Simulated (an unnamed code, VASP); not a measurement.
Two plane-wave programs on NaLi3S2

```
Li S Na
1.0
     7.27756    0.10372   -0.03581
     0.10331    7.25389    0.31432
    -0.03874    0.30316    7.34641
Li S Na
12 8 4
Direct
  0.05293 0.74350 0.29234
  0.23312 0.94063 0.55352
  0.50656 0.02442 0.97012
  0.53313 0.76286 0.35804
  0.17612 0.36106 0.81181
  0.21777 0.39005 0.45251
  0.44999 0.58173 0.64843
  0.34525 0.29794 0.15452
  0.57652 0.08654 0.35116
  0.87370 0.44988 0.47061
  0.62725 0.21296 0.64726
  0.00292 0.11911 0.30256
  0.10962 0.63723 0.61386
  0.29047 0.96720 0.21498
  0.53043 0.89778 0.66901
  0.00177 0.17013 0.62376
  0.05314 0.44189 0.15676
  0.50194 0.35839 0.88852
  0.77960 0.91561 0.17212
  0.54493 0.42007 0.39011
  0.87274 0.84609 0.77248
  0.26985 0.70752 0.95614
  0.70674 0.57343 0.07916
  0.85718 0.21854 0.95786
```

Alike in both runs: functional PBE; dispersion D3(BJ); k mesh 3 × 3 × 3; occupations gaussian, width 0.1 eV; no spin polarisation.

The unnamed code relaxed the structure, and its values are those at the end. VASP's run is a single point on that final structure, the one shown.

```csv
,VASP,unnamed code
version,VASP 6.6.1,unnamed code
potentials or method,"VASP PAW PBE potentials, release 64 (Li_sv, S, Na_pv)","scalar-relativistic, plane waves, PAW"
plane-wave cutoff (eV),520,420
valence electrons in the cell,112,120
```

```csv
,VASP,unnamed code,unnamed code less VASP
gap on the k mesh at the Fermi level (eV),3.09,3.09,-0.004
least direct gap on the mesh (eV),3.09,3.09,-0.004
rms of the force components (eV/Å),0.009,0.009,-0.0006
```

VASP's potentials hold 112 valence electrons a cell and the unnamed code's 120, so a difference there can come from the potentials and not from the codes.

Noted on VASP's run: the cutoff is under 1.25 times that of the potentials, so the pressure is a little rough.

Cost of the runs:

|  | unnamed code | VASP |
| --- | --- | --- |
| wall time | 106 s | not given |
| run on | 2 threads | 1 core |
| processor | Arm Neoverse N1 | virtual AMD Turin |
| launch command | `dft run input.yaml --threads 2 --pin off --max-ram 5120MiB --backend cpu --events-out ev --progress --plain --runs-dir out` | `mpirun -np 1 vasp_std > vasp.out` |

Each time is that of a single run on a host shared with other jobs, which can slow it. The unnamed code's time covers its whole relaxation, of 2 steps. The unnamed code was a development build. These times show the scale of the cost.
